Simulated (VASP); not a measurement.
# GaAs in VASP: single point with PBE+D3(BJ)

Aim: the single point of GaAs with PBE+D3(BJ).

Program: VASP 6.6.1. These are calculated values, not measurements. Logs are shortened: lines on timing, memory, paths and dates and some standing lists are left out, and cuts for length are marked.

### 1 The cell of the first run

The cell holds a slab with vacuum, 2 atoms: a = 4.024 Å, b = 4.024 Å, c = 18.675 Å, α = 90.00°, β = 90.00°, γ = 120.00°.

### 2 Single point, PBE+D3(BJ)

Input file INCAR:

```
PREC = Accurate ; ENCUT = 400
EDIFF = 1E-6 ; ISMEAR = 0
SIGMA = 0.05 ; LREAL = False
LASPH = True ; NELM = 120
ALGO = Normal ; ISIF = 2
LWAVE = False ; LCHARG = False
LDIPOL = True ; IDIPOL = 3
DIPOL = 0.5 0.5 0.257 ; GGA = PE
IVDW = 12 ; NBANDS = 16
GGA_COMPAT = False ; NELMDL = -8
```

Input file KPOINTS:

```
Automatic mesh
0
Gamma
  9 9 1
```

Input file POSCAR:

```
GaAs
1.0
    4.0241507618      0.0000000000      0.0000000000
   -2.0120753809      3.4850167884      0.0000000000
    0.0000000000      0.0000000000     18.6752063590
Ga As
1 1
Direct
    0.3333333333      0.6666666667      0.2724255401
    0.6666666667      0.3333333333      0.2409611928
```

Potentials or basis: VASP PAW PBE potentials, release 64 (Ga_d, As).

Run with:

```bash
$ cat potpaw_PBE.64/Ga_d/POTCAR potpaw_PBE.64/As/POTCAR > POTCAR
$ mpirun -np 1 vasp_std > vasp.out
```

OUTCAR:

```text
PREC = Accurate
   ENCUT = 400
   EDIFF = 1E-6
   ISMEAR = 0
   LREAL = False
   LASPH = True
   NELM = 120
   ISIF = 2
   GGA = PE
   IVDW = 12
   NELMDL = -8
 IVDW          = 12

 ion  position               nearest neighbor table
   1  0.333  0.667  0.272-   2 2.40   2 2.40   2 2.40
   2  0.667  0.333  0.241-   1 2.40   1 2.40   1 2.40

  LATTYP: Found a hexagonal cell.
 ALAT       =     4.0241507618
 C/A-ratio  =     4.6407819847

  Lattice vectors:

 A1 = (   4.0241507618,   0.0000000000,   0.0000000000)
 A2 = (  -2.0120753809,   3.4850167884,   0.0000000000)
 A3 = (   0.0000000000,   0.0000000000,  18.6752063590)

Analysis of symmetry for initial positions (statically):
=====================================================================
 Subroutine PRICEL returns:
 Original cell was already a primitive cell.

 Routine SETGRP: Setting up the symmetry group for a
 hexagonal supercell.

 Subroutine GETGRP returns: Found  6 space group operations
 (whereof  6 operations were pure point group operations)
 out of a pool of 24 trial point group operations.

The static configuration has the point symmetry C_3v.

Analysis of symmetry for dynamics (positions and initial velocities):
=====================================================================
 Subroutine PRICEL returns:
 Original cell was already a primitive cell.

 Routine SETGRP: Setting up the symmetry group for a
 hexagonal supercell.

 Subroutine GETGRP returns: Found  6 space group operations
 (whereof  6 operations were pure point group operations)
 out of a pool of 24 trial point group operations.

The dynamic configuration has the point symmetry C_3v.

 Subroutine INISYM returns: Found  6 space group operations
 (whereof  6 operations are pure point group operations),
 and found     1 'primitive' translations

----------------------------------------------------------------------------------------

                                     Primitive cell

  volume of cell :     261.9054

  direct lattice vectors                    reciprocal lattice vectors
     4.024150762  0.000000000  0.000000000     0.248499636  0.143471332  0.000000000
    -2.012075381  3.485016788  0.000000000     0.000000000  0.286942664  0.000000000
     0.000000000  0.000000000 18.675206359     0.000000000  0.000000000  0.053546932

  length of vectors
     4.024150762  4.024150762 18.675206359     0.286942664  0.286942664  0.053546932

  position of ions in fractional coordinates (direct lattice)
     0.333333333  0.666666667  0.272425540
     0.666666667  0.333333333  0.240961193

[... 69 lines left out ...]
   ISIF   =      2    stress and relaxation
   ISYM   =      2    0-nonsym 1-usesym 2-fastsym
   POTIM  = 0.5000    time-step for ionic-motion
   TEBEG  =    0.0;   TEEND  =   0.0 temperature during run
   PSTRESS=    0.0 pullay stress
   NELECT =      18.0000    total number of electrons
   NUPDOWN=      -1.0000    fix difference up-down
   EMIN   =  10.00;   EMAX   =-10.00  energy-range for DOS
   EFERMI =   0.00;   METHOD = LEGACY
   ISMEAR =     0;   SIGMA  =   0.05  broadening in eV -4-tet -1-fermi 0-gaus
   EFERMI_NEDOS =   21; number of points for ismear=-14 and -15
   IALGO  =     38    algorithm
   IMIX   =      4    mixing-type and parameters
     AMIX     =   0.40;   BMIX     =  1.00
     AMIX_MAG =   1.60;   BMIX_MAG =  1.00
  volume/ion in A,a.u.               =     130.95       883.71
  Fermi-wavevector in a.u.,A,eV,Ry     =   0.670580  1.267213  6.118241  0.449678
  Thomas-Fermi vector in A             =   1.746141
   LORBIT       =      0    0 simple, 1 ext, 2 COOP (PROOUT), +10 PAW based schemes
   GGA     = PE    functional components
   LHFCALC =     F    Hartree Fock is set to
   AEXX    =    0.0000 exact exchange contribution
   IVDW    =    12    specifies the selected vdW correction
   LEPSILON=     F    determine dielectric tensor
   LRPA    =     F    only Hartree local field effects (RPA)
 non-spin polarized calculation
 Gauss-broadening in eV      SIGMA  =   0.05
  energy-cutoff  :      400.00
  volume of cell :      261.91
 maximum number of plane-waves:      4837
 NGX is ok and might be reduce to    28
   NGX = 13   NGY = 13   NGZ = 61

 number of electron      18.0000006 magnetization

 dipolmoment           0.000000      0.000000     -0.060215 electrons x Angstroem

 Free energy of the ion-electron system (eV)
  ---------------------------------------------------
  ext. energy  EPLUGINS =         0.00000000
  ---------------------------------------------------
  free energy    TOTEN  =        -7.46310921 eV

  energy without entropy =       -7.46310921  energy(sigma->0) =       -7.46310921

 E-fermi :  -3.4456     XC(G=0):  -2.3637

 val. band max:       -3.7074292972   @ k =   0.3333   0.3333   0.0000
 cond. band min:      -2.4892774249   @ k =   0.0000   0.0000   0.0000
 fundamental gap:      1.2181518724
 Fermi energy:        -3.4455543635

 k-point     1 :       0.0000    0.0000    0.0000
  band No.  band energies     occupation
      1     -18.1723      2.00000
      2     -18.0719      2.00000
      3     -18.0719      2.00000
      4     -18.0103      2.00000
      5     -18.0103      2.00000
      6     -14.8380      2.00000
[... 205 lines left out ...]
      3     -18.0713      2.00000
      4     -18.0221      2.00000
      5     -17.9828      2.00000
      6     -13.1305      2.00000
[... 8 lines left out ...]
     15       4.2811      0.00000
     16       4.3092      0.00000

------------------------ aborting loop because EDIFF is reached ----------------------------------------

 vacuum level on the upper side and lower side of the slab       (xc-potential included)        -0.395         0.276

 Edisp (eV)   -0.26608

 E8    (eV) :    -0.1266

  FORCE on cell =-STRESS in cart. coord.  units (eV):
  Direction    XX          YY          ZZ          XY          YZ          ZX
  --------------------------------------------------------------------------------------
  -------------------------------------------------------------------------------------
  Total      -0.00621    -0.00621    -0.04911    -0.00000     0.00000     0.00000
  in kB      -0.03801    -0.03801    -0.30044    -0.00000     0.00000     0.00000
  external pressure =       -0.13 kB  Pullay stress =        0.00 kB

 VOLUME and BASIS-vectors are now :
 -----------------------------------------------------------------------------
  energy-cutoff  :      400.00
  volume of cell :      261.91
      direct lattice vectors                 reciprocal lattice vectors
     4.024150762  0.000000000  0.000000000     0.248499636  0.143471332  0.000000000
    -2.012075381  3.485016788  0.000000000     0.000000000  0.286942664  0.000000000
     0.000000000  0.000000000 18.675206359     0.000000000  0.000000000  0.053546932

 POSITION                                       TOTAL-FORCE (eV/Angst)
 -----------------------------------------------------------------------------------
     -0.00000      2.32334      5.08760        -0.000000      0.000000      0.013027
      2.01208      1.16167      4.50000         0.000000      0.000000     -0.013027
 -----------------------------------------------------------------------------------
    total drift:                                0.000005     -0.000003     -0.000518

  FREE ENERGIE OF THE ION-ELECTRON SYSTEM (eV)
  ---------------------------------------------------
  free  energy   TOTEN  =        -7.7291865863 eV

  energy  without entropy=       -7.7291865863  energy(sigma->0) =       -7.72918659

 vacuum level on the upper side and lower side of the slab         1.072         1.847
```

OSZICAR:

```text
N       E                     dE             d eps       ncg     rms          rms(c)
DAV:   1     0.747359334859E+02    0.74736E+02   -0.65942E+03   416   0.718E+02
DAV:   2    -0.987167508157E+00   -0.75723E+02   -0.73731E+02   472   0.168E+02
DAV:   3    -0.753083229374E+01   -0.65437E+01   -0.65125E+01   496   0.541E+01
[... 17 lines left out ...]
DAV:  21    -0.746309433524E+01   -0.26840E-04   -0.20167E-06   360   0.538E-03    0.696E-04
DAV:  22    -0.746310410688E+01   -0.97716E-05   -0.33761E-07   336   0.305E-03    0.258E-04
DAV:  23    -0.746310787162E+01   -0.37647E-05   -0.15128E-07   328   0.154E-03    0.130E-04
DAV:  24    -0.746310910422E+01   -0.12326E-05   -0.37606E-08   320   0.793E-04    0.109E-04
DAV:  25    -0.746310921181E+01   -0.10759E-06   -0.39948E-09   376   0.404E-04
   1 F= -.77291866E+01 E0= -.77291866E+01  d E =-.850428E-15
```

stdout:

```text
POSCAR found type information on POSCAR GaAs
 POSCAR found :  2 types and       2 ions
 scaLAPACK will be used
 LDA part: xc-table for (Slater+PW92), standard interpolation
 POSCAR, INCAR and KPOINTS ok, starting setup
 FFT: planning ... GRIDC
 FFT: planning ... GRID_SOFT
 FFT: planning ... GRID
 WAVECAR not read
 entering main loop
```

Wall time 46 s (1 thread of Intel Xeon Platinum 8375C at 2.90GHz (Ice Lake), shared host); peak memory 0.31 GiB.

Results:

```
Free energy                : -7.7292 eV
Largest force              : 0.013 eV/Å
Band gap on the k mesh     : 1.22 eV, indirect (least direct gap 1.31 eV)
Dispersion energy per atom : -0.133 eV
```

Forces in eV/Å, atoms in the order of the input:
```
Ga   0.000  0.000  0.013
As   0.000  0.000 -0.013
```

Levels at points of the mesh, in eV from the valence-band top:
```csv
k point,band 5,band 6,band 7,band 8,band 9,band 10,band 11,band 12,band 13,band 14
"(0.00, 0.00, 0.00)",-14.30,-11.13,-2.50,-0.09,-0.09,1.22,3.39,5.00,5.06,5.06
```
